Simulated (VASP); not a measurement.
# Hf2Mo3 (P-3m1) in VASP: single point with PBE

Aim: the single point of Hf2Mo3 with PBE.

Everything below comes from runs of VASP 6.6.1. Logs are shortened: lines on timing, memory, paths and dates and some standing lists are left out, and cuts for length are marked.

## Step 1: The cell of the first run

It takes space group P-3m1 (No. 164, trigonal). The conventional cell has a = 4.429 Å, b = 4.429 Å, c = 5.896 Å, α = 90.00°, β = 90.00°, γ = 120.00°. Hf (site symmetry 3m) has 8 Mo at 2.70 to 3.20 Å and 3 Hf at 3.14 Å within 3.6 Å. Within 3.6 Å of Mo (site symmetry 3m) lie 5 Hf at 2.70 to 3.20 Å and 6 Mo at 2.88 to 3.43 Å. Within 3.6 Å of Mo (site symmetry -3m) lie 6 Hf at 2.72 Å and 6 Mo at 3.43 Å.

The cell was generated, and may not be a known phase.

## Step 2: Single point, PBE, collinear spin

INCAR reads:

```
SYSTEM = Hf2Mo3
PREC = Accurate
ENCUT = 500
EDIFF = 1E-6
ISMEAR = 0
SIGMA = 0.1
LREAL = .False.
LASPH = .True.
NELM = 200
ALGO = Normal
ISIF = 2
LWAVE = .False.
LCHARG = .True.
ISPIN = 2
MAGMOM = 0 0 1 1 1
LORBIT = 11
LMAXMIX = 4
GGA = PE
LELF = .True.
LVHAR = .True.
NBANDS = 43
GGA_COMPAT = .False.
```

KPOINTS reads:

```
Automatic mesh
0
Gamma
  6 6 4
  0 0 0
```

POSCAR reads:

```
Hf2Mo3
1.0
    4.4290939127      0.0000000000      0.0000000000
   -2.2145469563      3.8357078441      0.0000000000
    0.0000000000      0.0000000000      5.8956535559
Hf Mo
2 3
Direct
    0.3333333333      0.6666666667      0.1551277611
    0.6666666667      0.3333333333      0.8448722389
    0.3333333333      0.6666666667      0.6127468492
    0.6666666667      0.3333333333      0.3872531508
    0.0000000000      0.0000000000      0.0000000000
```

Potentials or basis: VASP PAW PBE potentials, release 64 (Hf_pv, Mo_sv).

Started as:

```console
$ cat potpaw_PBE.64/Hf_pv/POTCAR potpaw_PBE.64/Mo_sv/POTCAR > POTCAR
$ mpirun -np 1 vasp_std > vasp.out
```

OUTCAR:

```text
SYSTEM = Hf2Mo3
   PREC = Accurate
   ENCUT = 500
   EDIFF = 1E-6
   ISMEAR = 0
   LREAL = .False.
   LASPH = .True.
   NELM = 200
   ISIF = 2
   ISPIN = 2
   LORBIT = 11
   GGA = PE

 ion  position               nearest neighbor table
   1  0.333  0.667  0.155-   3 2.70   5 2.72   5 2.72   5 2.72   4 2.90   4 2.90   4 2.90   2 3.14
                             2 3.14   2 3.14   3 3.20
   2  0.667  0.333  0.845-   4 2.70   5 2.72   5 2.72   5 2.72   3 2.90   3 2.90   3 2.90   1 3.14
                             1 3.14   1 3.14   4 3.20
   3  0.333  0.667  0.613-   1 2.70   4 2.88   4 2.88   4 2.88   2 2.90   2 2.90   2 2.90   1 3.20
                             5 3.43   5 3.43   5 3.43
   4  0.667  0.333  0.387-   2 2.70   3 2.88   3 2.88   3 2.88   1 2.90   1 2.90   1 2.90   2 3.20
                             5 3.43   5 3.43   5 3.43
   5  0.000  0.000  0.000-   1 2.72   2 2.72   1 2.72   2 2.72   2 2.72   1 2.72   3 3.43   4 3.43
                             4 3.43   3 3.43   4 3.43   3 3.43

  LATTYP: Found a hexagonal cell.
 ALAT       =     4.4290939127
 C/A-ratio  =     1.3311195635

  Lattice vectors:

 A1 = (   4.4290939127,   0.0000000000,   0.0000000000)
 A2 = (  -2.2145469563,   3.8357078441,   0.0000000000)
 A3 = (   0.0000000000,   0.0000000000,   5.8956535559)

Analysis of symmetry for initial positions (statically):
=====================================================================
 Subroutine PRICEL returns:
 Original cell was already a primitive cell.

 Routine SETGRP: Setting up the symmetry group for a
 hexagonal supercell.

 Subroutine GETGRP returns: Found 12 space group operations
 (whereof 12 operations were pure point group operations)
 out of a pool of 24 trial point group operations.

The static configuration has the point symmetry D_3d.

Analysis of symmetry for dynamics (positions and initial velocities):
=====================================================================
 Subroutine PRICEL returns:
 Original cell was already a primitive cell.

 Routine SETGRP: Setting up the symmetry group for a
 hexagonal supercell.

 Subroutine GETGRP returns: Found 12 space group operations
 (whereof 12 operations were pure point group operations)
 out of a pool of 24 trial point group operations.

The dynamic configuration has the point symmetry D_3d.

Analysis of structural, dynamic, and magnetic symmetry:
=====================================================================
 Subroutine PRICEL returns:
 Original cell was already a primitive cell.

 Routine SETGRP: Setting up the symmetry group for a
 hexagonal supercell.

 Subroutine GETGRP returns: Found 12 space group operations
 (whereof 12 operations were pure point group operations)
 out of a pool of 24 trial point group operations.

The overall configuration has the point symmetry D_3d.

 Subroutine INISYM returns: Found 12 space group operations
 (whereof 12 operations are pure point group operations),
 and found     1 'primitive' translations

----------------------------------------------------------------------------------------

                                     Primitive cell

  volume of cell :     100.1596

  direct lattice vectors                    reciprocal lattice vectors
     4.429093913  0.000000000  0.000000000     0.225779814  0.130354036  0.000000000
    -2.214546956  3.835707844  0.000000000     0.000000000  0.260708073  0.000000000
     0.000000000  0.000000000  5.895653556     0.000000000  0.000000000  0.169616479

  length of vectors
     4.429093913  4.429093913  5.895653556     0.260708073  0.260708073  0.169616479

  position of ions in fractional coordinates (direct lattice)
     0.333333333  0.666666667  0.155127761
     0.666666667  0.333333333  0.844872239
     0.333333333  0.666666667  0.612746849
     0.666666667  0.333333333  0.387253151
     0.000000000  0.000000000  0.000000000

  ion indices of the primitive-cell ions
   primitive index   ion index
                 1           1
                 2           2
                 3           3
                 4           4
                 5           5

[... 29 lines left out ...]
  0.166667 -0.000000  0.000000      6.000000
  0.333333 -0.000000  0.000000      6.000000
  0.500000  0.000000  0.000000      3.000000
  0.166667  0.166667  0.000000      6.000000
  0.333333  0.166667  0.000000     12.000000
[... 16 lines left out ...]
  0.333333  0.166667  0.500000     12.000000
  0.333333  0.333333  0.500000      2.000000
   k-points           NKPTS =     24   k-points in BZ     NKDIM =     24   number of bands    NBANDS=     43
   number of dos      NEDOS =    301   number of ions     NIONS =      5
   total plane-waves  NPLWV =  49152
   dimension x,y,z NGX =    32 NGY =   32 NGZ =   48
   dimension x,y,z NGXF=    64 NGYF=   64 NGZF=   96
   ions per type =               2   3
   NGX,Y,Z   is equivalent  to a cutoff of  12.01, 12.01, 13.54 a.u.
   NGXF,Y,Z  is equivalent  to a cutoff of  24.02, 24.02, 27.07 a.u.
 SYSTEM =  Hf2Mo3
   PREC   = accura    normal or accurate (medium, high low for compatibility)
   ISTART =      0    job   : 0-new  1-cont  2-samecut
   ICHARG =      2    charge: 1-file 2-atom 10-const
   ISPIN  =      2    spin polarized calculation?
   LNONCOLLINEAR =      F non collinear calculations
   LSORBIT =      F    spin-orbit coupling
   LASPH  =      T    aspherical Exc in radial PAW
   ENCUT  =  500.0 eV  36.75 Ry    6.06 a.u.   8.08  8.08 10.75*2*pi/ulx,y,z
   NELM   =    200;   NELMIN=  2; NELMDL= -5     # of ELM steps
   EDIFF  = 0.1E-05   stopping-criterion for ELM
   LREAL  =      F    real-space projection
   EDIFFG = 0.1E-04   stopping-criterion for IOM
   NSW    =      0    number of steps for IOM
   IBRION =     -1    ionic relax: 0-MD 1-quasi-New 2-CG
   NFREE  =      0    steps in history (QN), initial steepest desc. (CG)
   ISIF   =      2    stress and relaxation
   ISYM   =      2    0-nonsym 1-usesym 2-fastsym
   POTIM  = 0.5000    time-step for ionic-motion
   TEBEG  =    0.0;   TEEND  =   0.0 temperature during run
   PSTRESS=    0.0 pullay stress
   NELECT =      62.0000    total number of electrons
   NUPDOWN=      -1.0000    fix difference up-down
   EMIN   =  10.00;   EMAX   =-10.00  energy-range for DOS
   EFERMI =   0.00;   METHOD = LEGACY
   ISMEAR =     0;   SIGMA  =   0.10  broadening in eV -4-tet -1-fermi 0-gaus
   EFERMI_NEDOS =   21; number of points for ismear=-14 and -15
   IALGO  =     38    algorithm
   IMIX   =      4    mixing-type and parameters
     AMIX     =   0.40;   BMIX     =  1.00
     AMIX_MAG =   1.60;   BMIX_MAG =  1.00
  volume/ion in A,a.u.               =      20.03       135.18
  Fermi-wavevector in a.u.,A,eV,Ry     =   1.395215  2.636575 26.485456  1.946626
  Thomas-Fermi vector in A             =   2.518689
   LORBIT       =     11    0 simple, 1 ext, 2 COOP (PROOUT), +10 PAW based schemes
   GGA     = PE    functional components
   LHFCALC =     F    Hartree Fock is set to
   AEXX    =    0.0000 exact exchange contribution
   IVDW    =     0    specifies the selected vdW correction
   LEPSILON=     F    determine dielectric tensor
   LRPA    =     F    only Hartree local field effects (RPA)
 spin polarized calculation
 Gauss-broadening in eV      SIGMA  =   0.10
  energy-cutoff  :      500.00
  volume of cell :      100.16
 maximum number of plane-waves:      2556
   NGX = 17   NGY = 17   NGZ = 21

 number of electron      62.0000001 magnetization      -0.0008889

 number of electron      62.0000001 magnetization       0.0003229

 Free energy of the ion-electron system (eV)
  ---------------------------------------------------
  ext. energy  EPLUGINS =         0.00000000
  ---------------------------------------------------
  free energy    TOTEN  =       -48.75063367 eV

  energy without entropy =      -48.72120487  energy(sigma->0) =      -48.73591927

 E-fermi :   7.1830     XC(G=0): -11.7605

 val. band max:        7.1688468591   @ k =   0.1667   0.1667   0.5000
 cond. band min:       7.1838272253   @ k =   0.1667  -0.0000   0.0000
 fundamental gap:      0.0149803662
 Fermi energy:         7.1829627698

 spin component 1

 k-point     1 :       0.0000    0.0000    0.0000
  band No.  band energies     occupation
      1     -53.3669      1.00000
      2     -53.2776      1.00000
      3     -52.8907      1.00000
      4     -27.5523      1.00000
      5     -27.5523      1.00000
      6     -27.5048      1.00000
[... 1093 lines left out ...]
     42      10.9557      0.00000
     43      11.2995      0.00000
 Fermi energy:         7.1829627698

 spin component 2

 k-point     1 :       0.0000    0.0000    0.0000
  band No.  band energies     occupation
      1     -53.3668      1.00000
      2     -53.2775      1.00000
      3     -52.8908      1.00000
      4     -27.5521      1.00000
      5     -27.5521      1.00000
      6     -27.5046      1.00000
[... 1093 lines left out ...]
     42      10.9558      0.00000
     43      11.2995      0.00000

------------------------ aborting loop because EDIFF is reached ----------------------------------------

  FORCE on cell =-STRESS in cart. coord.  units (eV):
  Direction    XX          YY          ZZ          XY          YZ          ZX
  --------------------------------------------------------------------------------------
  -------------------------------------------------------------------------------------
  Total       -0.1591321     -0.1591321     -0.1305985     -0.0000000      0.0000000     -0.0000000
  in kB       -2.5455175     -2.5455175     -2.0890867     -0.0000000      0.0000000     -0.0000000
  external PRESSURE =      -2.3933739 kB  Pullay stress =       0.0000000 kB

 VOLUME and BASIS-vectors are now :
 -----------------------------------------------------------------------------
  energy-cutoff  :      500.00
  volume of cell :      100.16
      direct lattice vectors                 reciprocal lattice vectors
     4.429093913  0.000000000  0.000000000     0.225779814  0.130354036  0.000000000
    -2.214546956  3.835707844  0.000000000     0.000000000  0.260708073  0.000000000
     0.000000000  0.000000000  5.895653556     0.000000000  0.000000000  0.169616479

 POSITION                                       TOTAL-FORCE (eV/Angst)
 -----------------------------------------------------------------------------------
     -0.00000      2.55714      0.91458        -0.000000     -0.000000     -0.006791
      2.21455      1.27857      4.98107         0.000000      0.000000      0.006791
     -0.00000      2.55714      3.61254         0.000000      0.000000     -0.019098
      2.21455      1.27857      2.28311        -0.000000     -0.000000      0.019098
      0.00000      0.00000      0.00000        -0.000000      0.000000      0.000000
 -----------------------------------------------------------------------------------
    total drift:                               -0.000000      0.000000      0.000000

  FREE ENERGIE OF THE ION-ELECTRON SYSTEM (eV)
  ---------------------------------------------------
  free  energy   TOTEN  =       -48.7506336656 eV

  energy  without entropy=      -48.7212048696  energy(sigma->0) =      -48.73591927

 total charge

# of ion       s       p       d       tot
------------------------------------------
    1        0.441   6.468   1.776   8.685
    2        0.441   6.468   1.776   8.685
    3        2.356   6.099   3.888  12.343
    4        2.356   6.099   3.888  12.343
    5        2.372   6.070   4.222  12.664
--------------------------------------------------
tot          7.966  31.204  15.550  54.720

 magnetization (x)

# of ion       s       p       d       tot
------------------------------------------
    1        0.000   0.000   0.000   0.000
    2        0.000   0.000   0.000   0.000
    3       -0.000   0.000   0.000   0.000
    4       -0.000   0.000   0.000   0.000
    5       -0.000   0.000  -0.000  -0.000
--------------------------------------------------
tot         -0.000   0.000   0.000   0.000
```

Wall time 4.8 min (1 thread of Intel Xeon 8481C, shared host); peak memory 0.33 GiB.

What came out:

| Item | Value |
| --- | --- |
| Free energy | -48.7506 eV |
| Pressure | -0.2 GPa |
| Largest force | 0.019 eV/Å |
| Band gap on the k mesh | zero (filled and empty bands overlap) |
| Net moment | 0.00 μB per cell |
| Valence electrons inside the program's atomic spheres | Hf 8.69; Mo 12.34, 12.66 (each value once) |

Forces in eV/Å, atoms in the order of the input:
```
Hf   0.000  0.000 -0.007
Hf   0.000  0.000  0.007
Mo   0.000  0.000 -0.019
Mo   0.000  0.000  0.019
Mo   0.000  0.000  0.000
```

Levels at points of the mesh, in eV from the Fermi level:
Spin up:
```csv
k point,band 27,band 28,band 29,band 30,band 31,band 32,band 33,band 34,band 35,band 36
"(0.00, 0.00, 0.00)",-0.93,-0.93,-0.62,-0.62,-0.56,-0.56,0.54,1.13,1.28,1.28
"(0.50, 0.00, 0.00)",-0.97,-0.64,-0.53,-0.23,-0.12,0.25,0.42,0.49,1.60,2.37
"(0.00, 0.00, 0.50)",-1.76,-0.98,-0.98,-0.83,-0.58,-0.58,0.03,1.22,2.41,2.41
"(0.50, 0.00, 0.50)",-1.45,-0.98,-0.80,-0.44,-0.42,0.23,0.28,0.35,0.42,1.33
```
Spin down:
```
           k point  band 29  band 30  band 31  band 32  band 33  band 34
(0.00, 0.00, 0.00)    -0.62    -0.62    -0.56    -0.56     0.54     1.13
(0.50, 0.00, 0.00)    -0.53    -0.23    -0.12     0.25     0.42     0.49
(0.00, 0.00, 0.50)    -0.98    -0.83    -0.58    -0.58     0.03     1.22
(0.50, 0.00, 0.50)    -0.80    -0.44    -0.42     0.23     0.28     0.35
```

Caveat: spin-orbit coupling is left out, which moves the levels of the heavy elements.
